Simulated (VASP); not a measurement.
Input of a VASP 6.6.1 run:

INCAR

```
  PREC = Accurate
  ENCUT = 500
  EDIFF = 1E-6
  ISMEAR = 0
  SIGMA = 0.1
  LREAL = F
  LASPH = T
  NELM = 120
  ALGO = Normal
  ISIF = 2
  LWAVE = F
  LCHARG = F
  GGA = PE
  NBANDS = 28
  GGA_COMPAT = F
```

Contents of KPOINTS:

```
regular mesh
0
Gamma
  4 4 4
```

Contents of POSCAR:

```
TePb
1.0
    4.6456710126      0.0000000000      0.0000000000
    0.0000000000      4.6456710126      0.0000000000
    0.0000000000      0.0000000000      6.5699709102
Pb Te
2 2
Direct
    0.0000000000      0.0000000000      0.0000000000
    0.5000000000      0.5000000000      0.5000000000
    0.5000000000      0.5000000000      0.0000000000
    0.0000000000      0.0000000000      0.5000000000
```

Potentials or basis: VASP PAW PBE potentials, release 64 (Pb_d, Te).

Launch:

```console
$ cat potpaw_PBE.64/Pb_d/POTCAR potpaw_PBE.64/Te/POTCAR > POTCAR
$ mpirun -np 1 vasp_std > vasp.out
```

Predict the band gap on the k mesh.

0.83 eV.

What does it give for the pressure?

-0.1 GPa.

Caveat: spin-orbit coupling is left out, which moves the levels of the heavy elements. A k mesh can miss the band edges.

Time and hardware: the PBE single point behind this (4 atoms in its input) took 59 s (wall time) on one MPI rank of Intel Xeon 8481C. The host was shared, so the time is rough.
